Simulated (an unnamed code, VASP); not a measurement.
# Two plane-wave programs on Ti2O

Contents of INCAR:

```
PREC = Accurate
ENCUT = 520
EDIFF = 1E-6
ISMEAR = 0
SIGMA = 0.15
LREAL = False
LASPH = True
NELM = 80
ALGO = Fast
ISIF = 2
LWAVE = False
LCHARG = True
GGA = PS
LELF = True
LVHAR = True
NBANDS = 55
```

KPOINTS

```
Automatic mesh
0
Gamma
  10 14 6
```

The input POSCAR:

```
Ti2O
1.0
    4.2277530812      0.0000000000     -0.0014510039
    0.0000000000      2.6863022289      0.0000000000
   -0.2612233402      0.0000000000      8.1266745357
Ti O
6 3
Direct
    0.7367667534      0.5000000000      0.0857682504
    0.2534286536      0.5000000000      0.5725867448
    0.2632332466      0.5000000000      0.9142317496
    0.7465713464      0.5000000000      0.4274132552
    0.7483234354      0.0000000000      0.7579201820
    0.2516765646      0.0000000000      0.2420798180
    0.7075882446      0.0000000000      0.2585277294
    0.2924117554      0.0000000000      0.7414722706
    0.0000000000      0.0000000000      0.0000000000
```

Input for the unnamed code:

```yaml
crystal:
  lattice:
    - [4.2277530812, 0.0, -0.0014510039]
    - [0.0, 2.6863022289, 0.0]
    - [-0.2612233402, 0.0, 8.1266745357]
  atoms:
    - { symbol: Ti, position: [0.7367667534, 0.5, 0.0857682504] }
    - { symbol: Ti, position: [0.2534286536, 0.5, 0.5725867448] }
    - { symbol: Ti, position: [0.2632332466, 0.5, 0.9142317496] }
    - { symbol: Ti, position: [0.7465713464, 0.5, 0.4274132552] }
    - { symbol: Ti, position: [0.7483234354, 0.0, 0.757920182] }
    - { symbol: Ti, position: [0.2516765646, 0.0, 0.242079818] }
    - { symbol: O, position: [0.7075882446, 0.0, 0.2585277294] }
    - { symbol: O, position: [0.2924117554, 0.0, 0.7414722706] }
    - { symbol: O, position: [0.0, 0.0, 0.0] }
basis:
  ecutwfc: 420
kpoints:
  mp_grid: { grid: [10, 14, 6] }
hamiltonian:
  xc: pbesol
scf:
  occupations: { method: gaussian, width: 0.15 }
output:
  forces: true
  stress: true
  eigenvalues: true
```

Change from the starting cell: strain -0.080 along x and y, +0.000 along z, atoms carried along.

Alike in both runs: task single point; functional PBEsol; k mesh 10 × 14 × 6; occupations gaussian, width 0.15 eV; no spin polarisation.

```csv
,VASP,unnamed code
version,VASP 6.6.1,unnamed code
potentials or method,"VASP PAW PBE potentials, release 64 (Ti_sv, O)","scalar-relativistic, plane waves, PAW"
plane-wave cutoff (eV),520,420
valence electrons in the cell,90,90
```

```tsv
	VASP	unnamed code	unnamed code less VASP
gap on the k mesh at the Fermi level (eV)	none	none	-
pressure (GPa)	45.9	45.2	-0.69
traceless stress, the component that is largest in VASP (GPa)	-13.94	-14.00	-0.064
rms of the force components (eV/Å)	0.800	0.773	-0.0263
```

VASP's potentials were made for PBE, not for PBEsol. Atom by atom the forces differ by 0.030 eV/Å (rms over components). A gap of «none» marks a metal or a gap that the smearing closes. Both programs put the cell under a high pressure, so it lies far from rest at this level.

Cost of the runs:

|  | unnamed code | VASP |
| --- | --- | --- |
| wall time | 21 s | not given |
| run on | 2 threads | 1 core |
| processor | Intel Xeon 6975P-C (Granite Rapids) | virtual AMD Turin |
| launch command | `dft run input.yaml --threads 2 --pin off --max-ram 5120MiB --backend cpu --events-out ev --progress --plain --runs-dir out` | `mpirun -np 1 vasp_std > vasp.out` |

Each time is that of a single run on a host shared with other jobs, which can slow it. A run may also have computed things that aren't shown. The unnamed code was a development build. These times show the scale of the cost.
